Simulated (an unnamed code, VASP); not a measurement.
**Cs2H3: VASP beside the unnamed code**

```
Cs H
1.0
     7.43761    0.00000    0.00000
    -3.71880    6.44116    0.00000
     0.00000    0.00000    4.08016
Cs H
2 3
Direct
  0.33333 0.66667 0.50000
  0.66667 0.33333 0.50000
  0.50282 0.00000 0.00000
  0.00000 0.50282 0.00000
  0.49718 0.49718 0.00000
```

Alike in both runs: functional PBE; k mesh 3 × 3 × 4; occupations gaussian, width 0.1 eV; no spin polarisation.

The unnamed code relaxed the structure, and its values are those at the end. VASP's run is a single point on that final structure, the one shown.

|  | VASP | unnamed code |
| --- | --- | --- |
| version | VASP 6.6.1 | unnamed code |
| potentials or method | VASP PAW PBE potentials, release 64 (Cs_sv, H) | scalar-relativistic, plane waves, PAW |
| plane-wave cutoff (eV) | 520 | 420 |
| valence electrons in the cell | 21 | 21 |

```tsv
	VASP	unnamed code	unnamed code less VASP
gap on the k mesh at the Fermi level (eV)	none	none	-
pressure (GPa)	0.2	0.2	-0.01
```

A gap of «none» marks a metal or a gap that the smearing closes. The functional is the same, so the differences come from potentials, cutoffs and numerics.

The k mesh is coarse, so the values compare programs but aren't converged. Spin-orbit coupling is off throughout.

Cost of the runs:

- unnamed code: 15 s of wall time on 1 thread of an Intel Xeon Platinum 8488C (Sapphire Rapids), started by `dft run input.yaml --threads 1 --pin off --max-ram 2560MiB --backend cpu --events-out ev --progress --plain --runs-dir out`.

Each time is that of a single run on a host shared with other jobs, which can slow it. The unnamed code's time covers its whole relaxation, of 8 steps. The unnamed code was a development build. These times show the scale of the cost.
